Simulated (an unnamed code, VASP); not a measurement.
# Sb in VASP and in the unnamed code

```xyz
8
Lattice="12.7314 0.0000 0.0000 0.0000 4.3503 0.0000 0.0000 0.0000 4.6238" Properties=species:S:1:pos:R:3 pbc="T T T"
Sb    1.6245    1.0876    1.5633
Sb    4.7411    3.2627    3.8752
Sb    7.9902    1.0876    0.7486
Sb   11.1068    3.2627    3.0605
Sb    1.7864    3.2627    3.5364
Sb    4.5793    1.0876    1.2245
Sb    8.1521    3.2627    3.3993
Sb   10.9450    1.0876    1.0874
```

Alike in both runs: functional PBE; k mesh 4 × 8 × 8; occupations gaussian, width 0.02 eV; no spin polarisation.

The unnamed code relaxed the structure, and its values are those at the end. VASP's run is a single point on that final structure, the one shown.

|  | VASP | unnamed code |
| --- | --- | --- |
| version | VASP 6.6.1 | unnamed code |
| potentials or method | VASP PAW PBE potentials, release 64 (Sb) | scalar-relativistic, plane waves, PAW |
| plane-wave cutoff (eV) | 520 | 420 |
| valence electrons in the cell | 40 | 120 |

```tsv
	VASP	unnamed code	unnamed code less VASP
gap on the k mesh at the Fermi level (eV)	none	none	-
pressure (GPa)	0.1	0.0	-0.04
rms of the force components (eV/Å)	0.020	0.001	-0.0192
```

A gap of «none» marks a metal or a gap that the smearing closes. VASP's potentials hold 40 valence electrons a cell and the unnamed code's 120, so a difference there can come from the potentials and not from the codes.

Spin-orbit coupling is off throughout.

Cost of the runs:

- unnamed code: 19 min of wall time on 1 thread of an Arm Neoverse V1, started by `dft run input.yaml --threads 1 --pin off --max-ram 2560MiB --backend cpu --events-out ev --progress --plain --runs-dir out`.

Each time is that of a single run on a shared host, so it is rough. The unnamed code's time covers its whole relaxation, of 12 steps. The unnamed code was a development build. These times show the scale of the cost.
